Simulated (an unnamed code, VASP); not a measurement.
## Si3N4: VASP beside the unnamed code

The input INCAR:

```
SYSTEM = Si3N4
  ALGO = Normal
  EDIFF = 1E-7
  EDIFFG = -0.002
  ENCUT = 600
  GGA = CA
  GGA_COMPAT = .FALSE.
  IBRION = 2
  ISIF = 3
  ISMEAR = 0
  LASPH = .TRUE.
  LCHARG = .FALSE.
  LREAL = .FALSE.
  LWAVE = .FALSE.
  NELM = 120
  NELMIN = 4
  NSW = 100
  PREC = Accurate
  SIGMA = 0.02
```

KPOINTS

```
k-points
0
G
  8 8 8
  0 0 0
```

The input POSCAR:

```
Si3N4
1.0
    0.0000000000      3.8447059991      3.8447059991
    3.8447059991      0.0000000000      3.8447059991
    3.8447059991      3.8447059991      0.0000000000
Si N
6 8
Direct
    0.6250000000      0.6250000000      0.1250000000
    0.6250000000      0.1250000000      0.6250000000
    0.1250000000      0.6250000000      0.6250000000
    0.6250000000      0.6250000000      0.6250000000
    0.2500000000      0.2500000000      0.2500000000
    0.0000000000      0.0000000000      0.0000000000
    0.8675701074      0.8675701074      0.8675701074
    0.8527103222      0.3824298926      0.3824298926
    0.3824298926      0.3824298926      0.8527103222
    0.3824298926      0.8527103222      0.3824298926
    0.8675701074      0.8675701074      0.3972896778
    0.8675701074      0.3972896778      0.8675701074
    0.3824298926      0.3824298926      0.3824298926
    0.3972896778      0.8675701074      0.8675701074
```

Input for the unnamed code:

```yaml
crystal:
  lattice:
    - [0.0, 3.8447059991, 3.8447059991]
    - [3.8447059991, 0.0, 3.8447059991]
    - [3.8447059991, 3.8447059991, 0.0]
  atoms:
    - { symbol: Si, position: [0.625, 0.625, 0.125] }
    - { symbol: Si, position: [0.625, 0.125, 0.625] }
    - { symbol: Si, position: [0.125, 0.625, 0.625] }
    - { symbol: Si, position: [0.625, 0.625, 0.625] }
    - { symbol: Si, position: [0.25, 0.25, 0.25] }
    - { symbol: Si, position: [0.0, 0.0, 0.0] }
    - { symbol: "N", position: [0.8675701074, 0.8675701074, 0.8675701074] }
    - { symbol: "N", position: [0.8527103222, 0.3824298926, 0.3824298926] }
    - { symbol: "N", position: [0.3824298926, 0.3824298926, 0.8527103222] }
    - { symbol: "N", position: [0.3824298926, 0.8527103222, 0.3824298926] }
    - { symbol: "N", position: [0.8675701074, 0.8675701074, 0.3972896778] }
    - { symbol: "N", position: [0.8675701074, 0.3972896778, 0.8675701074] }
    - { symbol: "N", position: [0.3824298926, 0.3824298926, 0.3824298926] }
    - { symbol: "N", position: [0.3972896778, 0.8675701074, 0.8675701074] }
basis:
  ecutwfc: 420
kpoints:
  mp_grid: { grid: [8, 8, 8] }
hamiltonian:
  xc: lda
  pseudopotentials: { kind: paw, paw: { folder: soft_1 } }
scf:
  occupations: { method: gaussian, width: 0.02 }
output:
  forces: true
  stress: true
  eigenvalues: true
  write_density: true
  write_potential: true
  elf: true
  volumetric_format: npy
relax:
  adjacent_minimum: "off"
  f_tol: 0.002
  max_steps: 80
  cell: { stress_tol: 0.02 }
```

Alike in both runs: task relaxation of cell and atoms; functional LDA; k mesh 8 × 8 × 8; occupations gaussian, width 0.02 eV; no spin polarisation.

|  | VASP | unnamed code |
| --- | --- | --- |
| version | VASP 6.6.1 | unnamed code |
| potentials or method | VASP PAW LDA potentials, release 64 (Si, N), cutoff 600 eV | scalar-relativistic, plane waves, PAW |
| valence electrons in the cell | 64 | 64 |

|  | VASP | unnamed code | unnamed code less VASP |
| --- | --- | --- | --- |
| gap on the k mesh at the Fermi level, each at its own relaxed structure (eV) | 3.35 | 3.36 | +0.019 |
| relaxed volume (Å³/atom) | 8.14 | 8.12 | -0.015 |
| relaxed cell length with the largest relative difference (Å) | 5.442 | 5.438 | -0.0034 |

LDA's correlation is that of Perdew and Zunger in VASP and of Perdew and Wang (1992) in the unnamed code.

How long it took:

- unnamed code: 4.9 s of wall time on 8 threads of an Intel Xeon Platinum 8375C (Ice Lake), started by `dft run input.yaml --threads 8 --pin off --max-ram 22528MiB --backend cpu --events-out ev --progress --plain --runs-dir out`.

Each time is that of a single run on a host shared with other jobs, which can slow it. The unnamed code's time covers its whole relaxation, of 4 steps. The unnamed code was a development build.
